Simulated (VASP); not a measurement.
The system is W.

```
CELL_PARAMETERS angstrom
-1.58240 1.58240 1.58240
1.58240 -1.58240 1.58240
1.58240 1.58240 -1.58240
ATOMIC_POSITIONS crystal
W 0.00000 0.00000 0.00000
```

- Program: VASP 6.6.1
- Task: relaxation of cell and atoms
- Functional: PBE
- Potentials or basis: VASP PAW PBE potentials, release 64 (W_sv)
- Cutoff: 500 eV
- k mesh: 18 × 18 × 18
- Occupations: methfessel-paxton, width 0.2 eV
- Spin: no spin polarisation

At the start: pressure 6.2 GPa; volume 15.85 Å³/atom.

Question: How do energy, volume and symmetry change on relaxing?

Answer: Over 4 steps the energy falls by 5.9 meV/atom and the volume is 16.16 Å³/atom (+2.0 %); space group Im-3m (No. 229, to 0.1 Å) before and after.

The path:
```tsv
step	energy change (eV)	largest force (eV/Å)	pressure (GPa)	volume (Å³)
1	0.0000	0.0000	6.18	15.85
2	0.0616	0.0000	-17.88	17.29
3	-0.0058	0.0000	-0.18	16.17
4	-0.0059	0.0000	-0.01	16.16
```

Final structure:
```yaml
crystal:
  lattice:
    - [-1.59264, 1.59264, 1.59264]
    - [1.59264, -1.59264, 1.59264]
    - [1.59264, 1.59264, -1.59264]
  atoms:
    - { symbol: W, position: [0.00000, 0.00000, 0.00000] }
```

Cost: the PBE cell relaxation behind this took 68 s (wall time) on one MPI rank of Intel Xeon 8481C. Command: `mpirun -np 1 vasp_std > vasp.out`. The host was shared with other jobs.
